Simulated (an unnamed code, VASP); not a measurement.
Cs: VASP beside the unnamed code

```xyz
4
Lattice="5.3666 0.0000 0.0000 -2.6833 4.6476 0.0000 0.0000 0.0000 17.2828" Properties=species:S:1:pos:R:3 pbc="T T T"
Cs    0.0000    0.0000    0.0000
Cs    0.0000    3.0984    4.3207
Cs    0.0000    0.0000    8.6414
Cs    2.6833    1.5492   12.9621
```

Change from the starting cell: strain along c alone, the other axes held, atoms relaxed: -1.5 %.

Alike in both runs: task single point; functional PBEsol; k mesh 12 × 12 × 4; occupations gaussian, width 0.1 eV; no spin polarisation.

|  | VASP | unnamed code |
| --- | --- | --- |
| version | VASP 6.6.1 | unnamed code |
| potentials or method | VASP PAW PBE potentials, release 64 (Cs_sv) | scalar-relativistic, plane waves, PAW |
| plane-wave cutoff (eV) | 520 | 420 |
| valence electrons in the cell | 36 | 36 |

|  | VASP | unnamed code | unnamed code less VASP |
| --- | --- | --- | --- |
| gap on the k mesh at the Fermi level (eV) | none | none | - |
| pressure (GPa) | 0.0 | 0.0 | +0.01 |

VASP's potentials were made for PBE, not for PBEsol. A gap of «none» marks a metal or a gap that the smearing closes. With one functional, cell and mesh, what is left measures potentials, basis and numerics.

Spin-orbit coupling is off throughout.

Run times:

- unnamed code: 30 s of wall time on 1 thread of an Arm Neoverse V1, started by `dft run input.yaml --threads 1 --pin off --max-ram 2560MiB --backend cpu --events-out ev --progress --plain --runs-dir out`.

Each run was timed once on a host shared with other jobs, which can slow it. A run may also have computed things that aren't shown. The unnamed code was a development build.
